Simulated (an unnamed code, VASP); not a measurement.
## Yb in VASP and in the unnamed code

```xyz
2
Lattice="3.7089 0.0000 0.0000 -1.8544 3.2120 0.0000 0.0000 0.0000 5.9830" Properties=species:S:1:pos:R:3 pbc="T T T"
Yb    0.0000    2.1413    1.4957
Yb    1.8544    1.0707    4.4872
```

Alike in both runs: functional PBE; k mesh 6 × 6 × 4; occupations gaussian, width 0.05 eV; no spin polarisation.

The unnamed code relaxed the structure, and its values are those at the end. VASP's run is a single point on that final structure, the one shown.

|  | VASP | unnamed code |
| --- | --- | --- |
| version | VASP 6.6.1 | unnamed code |
| potentials or method | VASP PAW PBE potentials, release 64 (Yb) | scalar-relativistic, plane waves, PAW |
| plane-wave cutoff (eV) | 520 | 420 |
| valence electrons in the cell | 48 | 48 |

|  | VASP | unnamed code | unnamed code less VASP |
| --- | --- | --- | --- |
| gap on the k mesh at the Fermi level (eV) | none | none | - |
| pressure (GPa) | 0.5 | -0.1 | -0.64 |

A gap of «none» marks a metal or a gap that the smearing closes.

Spin-orbit coupling is off throughout.

How long it took:

- unnamed code: 3 s of wall time on 2 threads of an AMD EPYC 9B45 (Zen 5), started by `dft run input.yaml --threads 2 --pin off --max-ram 5120MiB --backend cpu --events-out ev --progress --plain --runs-dir out`.

Each time is that of a single run on a shared host, so it is rough. The unnamed code's time covers its whole relaxation, of 5 steps. The unnamed code was a development build. These times show the scale of the cost.
